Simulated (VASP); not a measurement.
Here is a VASP 6.6.1 calculation.

INCAR

```
ALGO = Normal ; EDIFF = 1E-8
ENCUT = 400 ; GGA = PE
GGA_COMPAT = F ; ISIF = 2
ISMEAR = -1 ; LASPH = T
LCHARG = F ; LEFG = T
LREAL = F ; LWAVE = F
NBANDS = 19 ; NELM = 120
PREC = Accurate ; SIGMA = 0.03
```

KPOINTS

```
k-points
0
Gamma
  11 11 11
```

POSCAR

```
BiIr
1.0
    0.0000000000      3.1272777397      3.1272777397
    3.1272777397      0.0000000000      3.1272777397
    3.1272777397      3.1272777397      0.0000000000
Ir Bi
1 1
Direct
    0.0000000000      0.0000000000      0.0000000000
    0.2500000000      0.2500000000      0.2500000000
```

Potentials or basis: VASP PAW PBE potentials, release 64 (Ir, Bi_d).

The run is started by

```bash
$ cat potpaw_PBE.64/Ir/POTCAR potpaw_PBE.64/Bi_d/POTCAR > POTCAR
$ mpirun -np 1 vasp_std > vasp.out
```

Task: What does it give for the band gap on the k mesh?

Result: Zero (bands 12 and 13 overlap by 2.51 eV).

Task: What does it give for the pressure?

Result: -4.2 GPa.

Caveat: the cell stands under tension; spin-orbit coupling is left out, which moves the levels of the heavy elements.

Cost: the VASP run behind this (2 atoms in its input) needed 51 s of wall time on one MPI rank of Intel Xeon 8481C. The host was shared with other jobs.
